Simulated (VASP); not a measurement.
# Te2W in VASP: relaxation of the atoms with PBE+D3(BJ)

Aim: the relaxation of the atoms of Te2W with PBE+D3(BJ).

All numbers are computed with VASP 6.6.1; they aren't measurements. Logs are shortened: lines on timing, memory, paths and dates and some standing lists are left out, and cuts for length are marked.

## 1. The cell of the first run

The cell holds a slab with vacuum, 3 atoms: a = 3.510 Å, b = 3.510 Å, c = 23.648 Å, α = 90.00°, β = 90.00°, γ = 120.00°.

## 2. Relaxation of the atoms, PBE+D3(BJ)

Input file INCAR:

```
PREC     = Accurate       # precision mode
ENCUT    = 450            # plane-wave cutoff, eV
EDIFF    = 1E-7           # SCF threshold, eV
ISMEAR   = 0              # smearing method
SIGMA    = 0.05           # smearing width, eV
LREAL    = F              # projectors in reciprocal space
LASPH    = T              # aspherical terms in the spheres
NELM     = 120            # most SCF steps
ALGO     = Normal         # electronic algorithm
ISIF     = 2              # what is computed and relaxed
LWAVE    = F              # write WAVECAR
LCHARG   = F              # write CHGCAR
LDIPOL   = T            
IDIPOL   = 3            
DIPOL    = 0.5 0.5 0.500
GGA      = PE             # functional
IVDW     = 12             # dispersion correction
IBRION   = 2              # ionic algorithm
NSW      = 60             # ionic steps
EDIFFG   = -0.04          # ionic threshold
GGA_COMPAT= F            
NELMIN   = 4            
NELMDL   = -8
```

Input file KPOINTS:

```
regular mesh
0
Gamma
  9 9 1
```

Input file POSCAR:

```
Te2W
1.0
    3.5099070304      0.0000000000      0.0000000000
   -1.7549535152      3.0396686533      0.0000000000
    0.0000000000      0.0000000000     23.6484424919
W Te
1 2
Direct
    0.0000000000      0.0000000000      0.4999999491
    0.3333333333      0.6666666667      0.5771391709
    0.3333333333      0.6666666667      0.4228608291
```

Potentials or basis: VASP PAW PBE potentials, release 64 (W_sv, Te).

On the command line:

```
> cat potpaw_PBE.64/W_sv/POTCAR potpaw_PBE.64/Te/POTCAR > POTCAR
> mpirun -np 1 vasp_std > vasp.out
```

OUTCAR:

```text
PREC = Accurate
   ENCUT = 450
   EDIFF = 1E-7
   ISMEAR = 0
   LREAL = F
   LASPH = T
   NELM = 120
   ISIF = 2
   GGA = PE
   IVDW = 12
   IBRION = 2
   NSW = 60
   EDIFFG = -0.04
   NELMIN = 4
   NELMDL = -8
 IVDW          = 12

 ion  position               nearest neighbor table
   1  0.000  0.000  0.500-   3 2.73   3 2.73   3 2.73   2 2.73   2 2.73   2 2.73
   2  0.333  0.667  0.577-   1 2.73   1 2.73   1 2.73   3 3.65
   3  0.333  0.667  0.423-   1 2.73   1 2.73   1 2.73   2 3.65

  LATTYP: Found a hexagonal cell.
 ALAT       =     3.5099070304
 C/A-ratio  =     6.7376264633

  Lattice vectors:

 A1 = (   3.5099070304,   0.0000000000,   0.0000000000)
 A2 = (  -1.7549535152,   3.0396686533,   0.0000000000)
 A3 = (   0.0000000000,   0.0000000000,  23.6484424919)

Analysis of symmetry for initial positions (statically):
=====================================================================
 Subroutine PRICEL returns:
 Original cell was already a primitive cell.

 Routine SETGRP: Setting up the symmetry group for a
 hexagonal supercell.

 Subroutine GETGRP returns: Found 12 space group operations
 (whereof 12 operations were pure point group operations)
 out of a pool of 24 trial point group operations.

The static configuration has the point symmetry D_3h.

Analysis of symmetry for dynamics (positions and initial velocities):
=====================================================================
 Subroutine PRICEL returns:
 Original cell was already a primitive cell.

 Routine SETGRP: Setting up the symmetry group for a
 hexagonal supercell.

 Subroutine GETGRP returns: Found 12 space group operations
 (whereof 12 operations were pure point group operations)
 out of a pool of 24 trial point group operations.

The dynamic configuration has the point symmetry D_3h.

 Subroutine INISYM returns: Found 12 space group operations
 (whereof 12 operations are pure point group operations),
 and found     1 'primitive' translations

----------------------------------------------------------------------------------------

                                     Primitive cell

  volume of cell :     252.3042

  direct lattice vectors                    reciprocal lattice vectors
     3.509907030  0.000000000  0.000000000     0.284907831  0.164491613  0.000000000
    -1.754953515  3.039668653  0.000000000     0.000000000  0.328983226  0.000000000
     0.000000000  0.000000000 23.648442492     0.000000000  0.000000000  0.042286083

  length of vectors
     3.509907030  3.509907030 23.648442492     0.328983226  0.328983226  0.042286083

  position of ions in fractional coordinates (direct lattice)
     0.000000000  0.000000000  0.499999949
     0.333333333  0.666666667  0.577139171
     0.333333333  0.666666667  0.422860829

  ion indices of the primitive-cell ions
   primitive index   ion index
                 1           1
                 2           2
                 3           3

----------------------------------------------------------------------------------------

 KPOINTS: regular mesh

Automatic generation of k-mesh.
 Grid dimensions read from file:
 generate k-points for:    9    9    1

 Generating k-lattice:

  Cartesian coordinates                     Fractional coordinates (reciprocal lattice)
     0.031656426  0.018276846  0.000000000     0.111111111  0.000000000  0.000000000
     0.000000000  0.036553692  0.000000000     0.000000000  0.111111111  0.000000000
     0.000000000  0.000000000  0.042286083     0.000000000  0.000000000  1.000000000

  Length of vectors
     0.036553692  0.036553692  0.042286083

  Shift w.r.t. Gamma in fractional coordinates (k-lattice)
     0.000000000  0.000000000  0.000000000

 Subroutine IBZKPT returns following result:
 ===========================================

 Found     12 irreducible k-points:

 Following reciprocal coordinates:
            Coordinates               Weight
  0.000000  0.000000  0.000000      1.000000
  0.111111  0.000000  0.000000      6.000000
  0.222222  0.000000  0.000000      6.000000
  0.333333 -0.000000  0.000000      6.000000
  0.444444  0.000000  0.000000      6.000000
  0.111111  0.111111  0.000000      6.000000
  0.222222  0.111111  0.000000     12.000000
  0.333333  0.111111  0.000000     12.000000
  0.444444  0.111111  0.000000      6.000000
  0.222222  0.222222  0.000000      6.000000
  0.333333  0.222222  0.000000     12.000000
  0.333333  0.333333  0.000000      2.000000
   k-points           NKPTS =     12   k-points in BZ     NKDIM =     12   number of bands    NBANDS=     17
   number of dos      NEDOS =    301   number of ions     NIONS =      3
   total plane-waves  NPLWV =  96768
   dimension x,y,z NGX =    24 NGY =   24 NGZ =  168
   dimension x,y,z NGXF=    48 NGYF=   48 NGZF=  336
   ions per type =               1   2
   NGX,Y,Z   is equivalent  to a cutoff of  11.37, 11.37, 11.81 a.u.
   NGXF,Y,Z  is equivalent  to a cutoff of  22.74, 22.74, 23.62 a.u.
 SYSTEM =  unknown system
   PREC   = accura    normal or accurate (medium, high low for compatibility)
   ISTART =      0    job   : 0-new  1-cont  2-samecut
   ICHARG =      2    charge: 1-file 2-atom 10-const
   ISPIN  =      1    spin polarized calculation?
   LNONCOLLINEAR =      F non collinear calculations
   LSORBIT =      F    spin-orbit coupling
   LASPH  =      T    aspherical Exc in radial PAW
   ENCUT  =  450.0 eV  33.07 Ry    5.75 a.u.   6.07  6.07 40.90*2*pi/ulx,y,z
   NELM   =    120;   NELMIN=  4; NELMDL= -8     # of ELM steps
   EDIFF  = 0.1E-06   stopping-criterion for ELM
   LREAL  =      F    real-space projection
   EDIFFG = -.4E-01   stopping-criterion for IOM
   NSW    =     60    number of steps for IOM
   IBRION =      2    ionic relax: 0-MD 1-quasi-New 2-CG
   NFREE  =      1    steps in history (QN), initial steepest desc. (CG)
   ISIF   =      2    stress and relaxation
   ISYM   =      2    0-nonsym 1-usesym 2-fastsym
   POTIM  = 0.5000    time-step for ionic-motion
   TEBEG  =    0.0;   TEEND  =   0.0 temperature during run
   PSTRESS=    0.0 pullay stress
   NELECT =      26.0000    total number of electrons
   NUPDOWN=      -1.0000    fix difference up-down
   EMIN   =  10.00;   EMAX   =-10.00  energy-range for DOS
   EFERMI =   0.00;   METHOD = LEGACY
   ISMEAR =     0;   SIGMA  =   0.05  broadening in eV -4-tet -1-fermi 0-gaus
   EFERMI_NEDOS =   21; number of points for ismear=-14 and -15
   IALGO  =     38    algorithm
   IMIX   =      4    mixing-type and parameters
     AMIX     =   0.40;   BMIX     =  1.00
     AMIX_MAG =   1.60;   BMIX_MAG =  1.00
  volume/ion in A,a.u.               =      84.10       567.54
  Fermi-wavevector in a.u.,A,eV,Ry     =   0.767523  1.450407  8.015068  0.589091
  Thomas-Fermi vector in A             =   1.868097
   LORBIT       =      0    0 simple, 1 ext, 2 COOP (PROOUT), +10 PAW based schemes
   GGA     = PE    functional components
   LHFCALC =     F    Hartree Fock is set to
   AEXX    =    0.0000 exact exchange contribution
   IVDW    =    12    specifies the selected vdW correction
   LEPSILON=     F    determine dielectric tensor
   LRPA    =     F    only Hartree local field effects (RPA)
 conjugate gradient relaxation of ions
 non-spin polarized calculation
 Gauss-broadening in eV      SIGMA  =   0.05
  energy-cutoff  :      450.00
  volume of cell :      252.30
 maximum number of plane-waves:      5526
   NGX = 13   NGY = 13   NGZ = 81

 number of electron      25.9999998 magnetization

 dipolmoment           0.000000      0.000000      0.000012 electrons x Angstroem

 Free energy of the ion-electron system (eV)
  ---------------------------------------------------
  ext. energy  EPLUGINS =         0.00000000
  ---------------------------------------------------
  free energy    TOTEN  =       -19.42035343 eV

  energy without entropy =      -19.42035343  energy(sigma->0) =      -19.42035343

 E-fermi :  -0.5257     XC(G=0):  -3.6084

 val. band max:       -0.9093978638   @ k =   0.3333   0.3333   0.0000
 cond. band min:       0.2835757431   @ k =   0.3333   0.3333   0.0000
 fundamental gap:      1.1929736070
 Fermi energy:        -0.5256870601

 k-point     1 :       0.0000    0.0000    0.0000
  band No.  band energies     occupation
      1     -74.8269      2.00000
      2     -39.0595      2.00000
      3     -38.9916      2.00000
      4     -38.9916      2.00000
      5     -14.0480      2.00000
      6     -12.8884      2.00000
[... 9 lines left out ...]
     16       2.5491      0.00000
     17       2.5491      0.00000

 k-point     2 :       0.1111    0.0000    0.0000
  band No.  band energies     occupation
      1     -74.8265      2.00000
      2     -39.0568      2.00000
      3     -39.0048      2.00000
      4     -38.9947      2.00000
      5     -13.8626      2.00000
      6     -12.7664      2.00000
[... 9 lines left out ...]
     16       2.1958      0.00000
     17       2.4719      0.00000

 k-point     3 :       0.2222    0.0000    0.0000
  band No.  band energies     occupation
      1     -74.8254      2.00000
      2     -39.0501      2.00000
      3     -39.0380      2.00000
      4     -39.0027      2.00000
      5     -13.3369      2.00000
      6     -12.4226      2.00000
[... 9 lines left out ...]
     16       1.5372      0.00000
     17       2.8071      0.00000

 k-point     4 :       0.3333   -0.0000    0.0000
  band No.  band energies     occupation
      1     -74.8240      2.00000
      2     -39.0754      2.00000
      3     -39.0425      2.00000
      4     -39.0117      2.00000
      5     -12.5853      2.00000
      6     -11.9453      2.00000
[... 9 lines left out ...]
     16       1.9400      0.00000
     17       3.0137      0.00000

 k-point     5 :       0.4444    0.0000    0.0000
  band No.  band energies     occupation
      1     -74.8232      2.00000
      2     -39.0997      2.00000
      3     -39.0375      2.00000
      4     -39.0176      2.00000
      5     -11.9208      2.00000
      6     -11.5521      2.00000
[... 9 lines left out ...]
     16       2.3891      0.00000
     17       2.4493      0.00000

 k-point     6 :       0.1111    0.1111    0.0000
  band No.  band energies     occupation
      1     -74.8257      2.00000
      2     -39.0522      2.00000
      3     -39.0268      2.00000
      4     -39.0014      2.00000
      5     -13.5065      2.00000
      6     -12.5328      2.00000
[... 9 lines left out ...]
     16       1.5300      0.00000
     17       2.7044      0.00000

 k-point     7 :       0.2222    0.1111    0.0000
  band No.  band energies     occupation
      1     -74.8245      2.00000
      2     -39.0594      2.00000
      3     -39.0450      2.00000
      4     -39.0126      2.00000
      5     -12.8607      2.00000
      6     -12.1157      2.00000
[... 9 lines left out ...]
     16       1.4231      0.00000
     17       2.8565      0.00000

 k-point     8 :       0.3333    0.1111    0.0000
  band No.  band energies     occupation
      1     -74.8234      2.00000
      2     -39.0878      2.00000
      3     -39.0387      2.00000
      4     -39.0225      2.00000
      5     -12.1175      2.00000
      6     -11.6574      2.00000
[... 9 lines left out ...]
     16       1.9128      0.00000
     17       2.8613      0.00000

 k-point     9 :       0.4444    0.1111    0.0000
  band No.  band energies     occupation
      1     -74.8230      2.00000
      2     -39.0989      2.00000
      3     -39.0362      2.00000
      4     -39.0265      2.00000
      5     -11.7363      2.00000
      6     -11.4385      2.00000
[... 9 lines left out ...]
     16       2.1906      0.00000
     17       2.3830      0.00000

 k-point    10 :       0.2222    0.2222    0.0000
  band No.  band energies     occupation
      1     -74.8235      2.00000
      2     -39.0777      2.00000
      3     -39.0391      2.00000
      4     -39.0299      2.00000
      5     -12.2001      2.00000
      6     -11.7000      2.00000
[... 9 lines left out ...]
     16       1.3794      0.00000
     17       2.9735      0.00000

 k-point    11 :       0.3333    0.2222    0.0000
  band No.  band energies     occupation
      1     -74.8228      2.00000
      2     -39.0866      2.00000
      3     -39.0442      2.00000
      4     -39.0353      2.00000
      5     -11.6505      2.00000
      6     -11.3695      2.00000
[... 9 lines left out ...]
     16       1.4700      0.00000
     17       3.2235      0.00000

 k-point    12 :       0.3333    0.3333    0.0000
  band No.  band energies     occupation
      1     -74.8226      2.00000
      2     -39.0756      2.00000
      3     -39.0634      2.00000
      4     -39.0340      2.00000
      5     -11.4500      2.00000
      6     -11.2442      2.00000
[... 9 lines left out ...]
     16       2.0136      0.00000
     17       3.2650      0.00000

------------------------ aborting loop because EDIFF is reached ----------------------------------------

 vacuum level on the upper side and lower side of the slab       (xc-potential included)        -0.010        -0.010

 Edisp (eV)   -1.16667

 E8    (eV) :    -0.5827

  FORCE on cell =-STRESS in cart. coord.  units (eV):
  Direction    XX          YY          ZZ          XY          YZ          ZX
  --------------------------------------------------------------------------------------
  -------------------------------------------------------------------------------------
  Total      -0.00728    -0.00728     0.03154     0.00000     0.00000     0.00000
  in kB      -0.04623    -0.04623     0.20031     0.00000     0.00000     0.00000
  external pressure =        0.04 kB  Pullay stress =        0.00 kB

 VOLUME and BASIS-vectors are now :
 -----------------------------------------------------------------------------
  energy-cutoff  :      450.00
  volume of cell :      252.30
      direct lattice vectors                 reciprocal lattice vectors
     3.509907030  0.000000000  0.000000000     0.284907831  0.164491613  0.000000000
    -1.754953515  3.039668653  0.000000000     0.000000000  0.328983226  0.000000000
     0.000000000  0.000000000 23.648442492     0.000000000  0.000000000  0.042286083

 POSITION                                       TOTAL-FORCE (eV/Angst)
 -----------------------------------------------------------------------------------
      0.00000      0.00000     11.82422        -0.000000      0.000000      0.000000
     -0.00000      2.02645     13.64844         0.000000      0.000000      0.013718
     -0.00000      2.02645     10.00000        -0.000000      0.000000     -0.013718
 -----------------------------------------------------------------------------------
    total drift:                                0.000000     -0.000000      0.002547

  FREE ENERGIE OF THE ION-ELECTRON SYSTEM (eV)
  ---------------------------------------------------
  free  energy   TOTEN  =       -20.5870205682 eV

  energy  without entropy=      -20.5870205682  energy(sigma->0) =      -20.58702057

 reached required accuracy - stopping structural energy minimisation

 vacuum level on the upper side and lower side of the slab         3.716         3.716
```

It took 1.9 min on 1 thread of Oxide Virtual Turin-like, shared host; peak memory 0.28 GiB.

Results:

| Quantity | Value |
| --- | --- |
| Free energy | -20.5870 eV |
| Largest force after relaxing | 0.014 eV/Å |
| Band gap on the k mesh | 1.19 eV |
| Dispersion energy per atom | -0.389 eV |

Forces on the atoms (eV/Å):
```
W    0.000  0.000  0.000
Te   0.000  0.000  0.014
Te   0.000  0.000 -0.014
```

Final structure:
```xyz
3
Lattice="3.5099 0.0000 0.0000 -1.7550 3.0397 0.0000 0.0000 0.0000 23.6484" Properties=species:S:1:pos:R:3 pbc="T T T"
W     0.0000    0.0000   11.8242
Te    0.0000    2.0264   13.6484
Te    0.0000    2.0264   10.0000
```

Levels at points of the mesh, in eV from the valence-band top:
```csv
k point,band 11,band 12,band 13,band 14,band 15,band 16
"(0.00, 0.00, 0.00)",-0.84,-0.84,-0.63,3.19,3.19,3.46
```

Caveat: the relaxation stopped at its first step, so nothing moved; spin-orbit coupling is left out, which moves the levels of the heavy elements.
